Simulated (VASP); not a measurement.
# LaH in VASP: a series of runs, part 2 of 3

VASP 6.6.1. Earlier steps stand in the parts before.

## (3) Single point, PBE (17.15 Å³/atom)

This run uses another cell than the first one, of 17.15 Å³/atom.

Contents of INCAR:

```
ALGO = Normal
EDIFF = 1E-6
ENCUT = 500
GGA = PE
GGA_COMPAT = False
ISIF = 2
ISMEAR = 0
LASPH = True
LCHARG = True
LELF = True
LMAXMIX = 6
LREAL = False
LVHAR = True
LWAVE = False
NBANDS = 13
NELM = 200
PREC = Accurate
SIGMA = 0.1
```

Contents of KPOINTS:

```
k-points
0
Gamma
  14 14 14
```

Contents of POSCAR:

```
LaH
1.0
    0.0000000000      2.5786157237      2.5786157237
    2.5786157237      0.0000000000      2.5786157237
    2.5786157237      2.5786157237      0.0000000000
La H
1 1
Direct
    0.0000000000      0.0000000000      0.0000000000
    0.5000000000      0.5000000000      0.5000000000
```

Potentials or basis: VASP PAW PBE potentials, release 64 (La, H).

The run is started by

```console
$ cat potpaw_PBE.64/La/POTCAR potpaw_PBE.64/H/POTCAR > POTCAR
$ mpirun -np 1 vasp_std > vasp.out
```

OUTCAR:

```text
EDIFF = 1E-6
   ENCUT = 500
   GGA = PE
   ISIF = 2
   ISMEAR = 0
   LASPH = True
   LREAL = False
   NELM = 200
   PREC = Accurate

 ion  position               nearest neighbor table
   1  0.000  0.000  0.000-
   2  0.500  0.500  0.500-

  LATTYP: Found a face centered cubic cell.
 ALAT       =     5.1572314474

  Lattice vectors:

 A1 = (   0.0000000000,   2.5786157237,   2.5786157237)
 A2 = (   2.5786157237,   0.0000000000,   2.5786157237)
 A3 = (   2.5786157237,   2.5786157237,   0.0000000000)

Analysis of symmetry for initial positions (statically):
=====================================================================
 Subroutine PRICEL returns:
 Original cell was already a primitive cell.

 Routine SETGRP: Setting up the symmetry group for a
 face centered cubic supercell.

 Subroutine GETGRP returns: Found 48 space group operations
 (whereof 48 operations were pure point group operations)
 out of a pool of 48 trial point group operations.

The static configuration has the point symmetry O_h .

Analysis of symmetry for dynamics (positions and initial velocities):
=====================================================================
 Subroutine PRICEL returns:
 Original cell was already a primitive cell.

 Routine SETGRP: Setting up the symmetry group for a
 face centered cubic supercell.

 Subroutine GETGRP returns: Found 48 space group operations
 (whereof 48 operations were pure point group operations)
 out of a pool of 48 trial point group operations.

The dynamic configuration has the point symmetry O_h .

 Subroutine INISYM returns: Found 48 space group operations
 (whereof 48 operations are pure point group operations),
 and found     1 'primitive' translations

----------------------------------------------------------------------------------------

                                     Primitive cell

  volume of cell :      34.2918

  direct lattice vectors                    reciprocal lattice vectors
     0.000000000  2.578615724  2.578615724    -0.193902486  0.193902486  0.193902486
     2.578615724  0.000000000  2.578615724     0.193902486 -0.193902486  0.193902486
     2.578615724  2.578615724  0.000000000     0.193902486  0.193902486 -0.193902486

  length of vectors
     3.646713329  3.646713329  3.646713329     0.335848958  0.335848958  0.335848958

  position of ions in fractional coordinates (direct lattice)
     0.000000000  0.000000000  0.000000000
     0.500000000  0.500000000  0.500000000

  ion indices of the primitive-cell ions
   primitive index   ion index
                 1           1
                 2           2

----------------------------------------------------------------------------------------

 KPOINTS: k-points

Automatic generation of k-mesh.
 Grid dimensions read from file:
 generate k-points for:   14   14   14

 Generating k-lattice:

  Cartesian coordinates                     Fractional coordinates (reciprocal lattice)
    -0.013850178  0.013850178  0.013850178     0.071428571  0.000000000  0.000000000
     0.013850178 -0.013850178  0.013850178     0.000000000  0.071428571  0.000000000
     0.013850178  0.013850178 -0.013850178     0.000000000  0.000000000  0.071428571

  Length of vectors
     0.023989211  0.023989211  0.023989211

  Shift w.r.t. Gamma in fractional coordinates (k-lattice)
     0.000000000  0.000000000  0.000000000

 Subroutine IBZKPT returns following result:
 ===========================================

 Found    104 irreducible k-points:

 Following reciprocal coordinates:
            Coordinates               Weight
  0.000000  0.000000  0.000000      1.000000
  0.071429  0.000000  0.000000      8.000000
  0.142857  0.000000  0.000000      8.000000
  0.214286  0.000000  0.000000      8.000000
  0.285714  0.000000  0.000000      8.000000
  0.357143  0.000000  0.000000      8.000000
[... 16 lines left out ...]
  0.214286  0.142857  0.000000     24.000000
  0.285714  0.142857  0.000000     24.000000
 [... further k-points ...]
   k-points           NKPTS =    104   k-points in BZ     NKDIM =    104   number of bands    NBANDS=     13
   number of dos      NEDOS =    301   number of ions     NIONS =      2
   total plane-waves  NPLWV =  21952
   dimension x,y,z NGX =    28 NGY =   28 NGZ =   28
   dimension x,y,z NGXF=    56 NGYF=   56 NGZF=   56
   ions per type =               1   1
   NGX,Y,Z   is equivalent  to a cutoff of  12.76, 12.76, 12.76 a.u.
   NGXF,Y,Z  is equivalent  to a cutoff of  25.53, 25.53, 25.53 a.u.
 SYSTEM =  unknown system
   PREC   = accura    normal or accurate (medium, high low for compatibility)
   ISTART =      0    job   : 0-new  1-cont  2-samecut
   ICHARG =      2    charge: 1-file 2-atom 10-const
   ISPIN  =      1    spin polarized calculation?
   LNONCOLLINEAR =      F non collinear calculations
   LSORBIT =      F    spin-orbit coupling
   LASPH  =      T    aspherical Exc in radial PAW
   ENCUT  =  500.0 eV  36.75 Ry    6.06 a.u.   6.65  6.65  6.65*2*pi/ulx,y,z
   NELM   =    200;   NELMIN=  2; NELMDL= -5     # of ELM steps
   EDIFF  = 0.1E-05   stopping-criterion for ELM
   LREAL  =      F    real-space projection
   EDIFFG = 0.1E-04   stopping-criterion for IOM
   NSW    =      0    number of steps for IOM
   IBRION =     -1    ionic relax: 0-MD 1-quasi-New 2-CG
   NFREE  =      0    steps in history (QN), initial steepest desc. (CG)
   ISIF   =      2    stress and relaxation
   ISYM   =      2    0-nonsym 1-usesym 2-fastsym
   POTIM  = 0.5000    time-step for ionic-motion
   TEBEG  =    0.0;   TEEND  =   0.0 temperature during run
   PSTRESS=    0.0 pullay stress
   NELECT =      12.0000    total number of electrons
   NUPDOWN=      -1.0000    fix difference up-down
   EMIN   =  10.00;   EMAX   =-10.00  energy-range for DOS
   EFERMI =   0.00;   METHOD = LEGACY
   ISMEAR =     0;   SIGMA  =   0.10  broadening in eV -4-tet -1-fermi 0-gaus
   EFERMI_NEDOS =   21; number of points for ismear=-14 and -15
   IALGO  =     38    algorithm
   IMIX   =      4    mixing-type and parameters
     AMIX     =   0.40;   BMIX     =  1.00
     AMIX_MAG =   1.60;   BMIX_MAG =  1.00
  volume/ion in A,a.u.               =      17.15       115.71
  Fermi-wavevector in a.u.,A,eV,Ry     =   1.153644  2.180072 18.107931  1.330895
  Thomas-Fermi vector in A             =   2.290287
   LORBIT       =      0    0 simple, 1 ext, 2 COOP (PROOUT), +10 PAW based schemes
   GGA     = PE    functional components
   LHFCALC =     F    Hartree Fock is set to
   AEXX    =    0.0000 exact exchange contribution
   IVDW    =     0    specifies the selected vdW correction
   LEPSILON=     F    determine dielectric tensor
   LRPA    =     F    only Hartree local field effects (RPA)
 non-spin polarized calculation
 Gauss-broadening in eV      SIGMA  =   0.10
  energy-cutoff  :      500.00
  volume of cell :       34.29
 maximum number of plane-waves:       893
   NGX = 13   NGY = 13   NGZ = 13

 number of electron      12.0000000 magnetization

 Free energy of the ion-electron system (eV)
  ---------------------------------------------------
  ext. energy  EPLUGINS =         0.00000000
  ---------------------------------------------------
  free energy    TOTEN  =        -9.11300522 eV

  energy without entropy =       -9.10864154  energy(sigma->0) =       -9.11082338

 E-fermi :   9.2556     XC(G=0): -10.3117

 val. band max:        9.2333085085   @ k =   0.4286   0.2857   0.1429
 cond. band min:       9.2560565834   @ k =  -0.2143   0.2143   0.0714
 fundamental gap:      0.0227480749
 Fermi energy:         9.2556069041

 k-point     1 :       0.0000    0.0000    0.0000
  band No.  band energies     occupation
      1     -23.6479      2.00000
      2      -6.4632      2.00000
      3      -6.4632      2.00000
      4      -6.4632      2.00000
      5       3.0481      2.00000
      6      10.5178      0.00000
      7      10.5540      0.00000
      8      10.5540      0.00000
      9      10.5540      0.00000
     10      11.0069      0.00000
     11      11.0069      0.00000
     12      11.0069      0.00000
     13      11.8344      0.00000
[... 354 lines left out ...]
  band No.  band energies     occupation
      1     -23.4842      2.00000
      2      -7.4668      2.00000
      3      -6.7072      2.00000
      4      -6.6889      2.00000
      5       4.4091      2.00000
      6       8.7308      2.00000
      7       9.6471      0.00000
      8      10.7748      0.00000
      9      10.9557      0.00000
     10      11.1835      0.00000
     11      11.2493      0.00000
     12      11.5824      0.00000
     13      11.5981      0.00000

 [... further k-points ...]

------------------------ aborting loop because EDIFF is reached ----------------------------------------

  FORCE on cell =-STRESS in cart. coord.  units (eV):
  Direction    XX          YY          ZZ          XY          YZ          ZX
  --------------------------------------------------------------------------------------
  -------------------------------------------------------------------------------------
  Total        0.7310017      0.7310017      0.7310017      0.0000000     -0.0000000      0.0000000
  in kB       34.1538034     34.1538034     34.1538034      0.0000000     -0.0000000      0.0000000
  external PRESSURE =      34.1538034 kB  Pullay stress =       0.0000000 kB

 VOLUME and BASIS-vectors are now :
 -----------------------------------------------------------------------------
  energy-cutoff  :      500.00
  volume of cell :       34.29
      direct lattice vectors                 reciprocal lattice vectors
     0.000000000  2.578615724  2.578615724    -0.193902486  0.193902486  0.193902486
     2.578615724  0.000000000  2.578615724     0.193902486 -0.193902486  0.193902486
     2.578615724  2.578615724  0.000000000     0.193902486  0.193902486 -0.193902486

 POSITION                                       TOTAL-FORCE (eV/Angst)
 -----------------------------------------------------------------------------------
      0.00000      0.00000      0.00000         0.000000      0.000000     -0.000000
      2.57862      2.57862      2.57862        -0.000000     -0.000000      0.000000
 -----------------------------------------------------------------------------------
    total drift:                               -0.000000      0.000000      0.000000

  FREE ENERGIE OF THE ION-ELECTRON SYSTEM (eV)
  ---------------------------------------------------
  free  energy   TOTEN  =        -9.1130052228 eV

  energy  without entropy=       -9.1086415367  energy(sigma->0) =       -9.11082338
```

OSZICAR:

```text
N       E                     dE             d eps       ncg     rms          rms(c)
DAV:   1     0.912643579103E+02    0.91264E+02   -0.42770E+03  2792   0.124E+03
DAV:   2    -0.259058727326E+01   -0.93855E+02   -0.87594E+02  3293   0.187E+02
DAV:   3    -0.896582088565E+01   -0.63752E+01   -0.61740E+01  3702   0.769E+01
DAV:   4    -0.931317901249E+01   -0.34736E+00   -0.34449E+00  5082   0.121E+01
DAV:   5    -0.932323429092E+01   -0.10055E-01   -0.10048E-01  4243   0.204E+00    0.375E+00
DAV:   6    -0.914469746831E+01    0.17854E+00   -0.29109E-01  4714   0.283E+00    0.202E+00
DAV:   7    -0.910772300083E+01    0.36974E-01   -0.20647E-01  3851   0.239E+00    0.585E-01
DAV:   8    -0.911258736056E+01   -0.48644E-02   -0.20672E-02  4411   0.121E+00    0.208E-01
DAV:   9    -0.911299640689E+01   -0.40905E-03   -0.14376E-03  4870   0.328E-01    0.590E-02
DAV:  10    -0.911301062143E+01   -0.14215E-04   -0.11403E-04  4783   0.897E-02    0.223E-02
DAV:  11    -0.911300618620E+01    0.44352E-05   -0.19211E-05  5106   0.378E-02    0.893E-03
DAV:  12    -0.911300522276E+01    0.96344E-06   -0.19108E-06  5096   0.185E-02
   1 F= -.91130052E+01 E0= -.91108234E+01  d E =-.436369E-02
```

Wall time 58 s (1 thread of Intel Xeon 8481C, shared host); peak memory 0.2 GiB.

What came out:

```
Free energy            : -9.1130 eV
Pressure               : 3.4 GPa
Band gap on the k mesh : zero (bands 6 and 7 overlap by 1.40 eV)
```

Caveat: the cell stands under pressure; spin-orbit coupling is left out, which moves the levels of the heavy elements.

(Part 2 of 3 ends here.)

The gap in the log of VASP goes by the Fermi energy; the results here count the filled bands.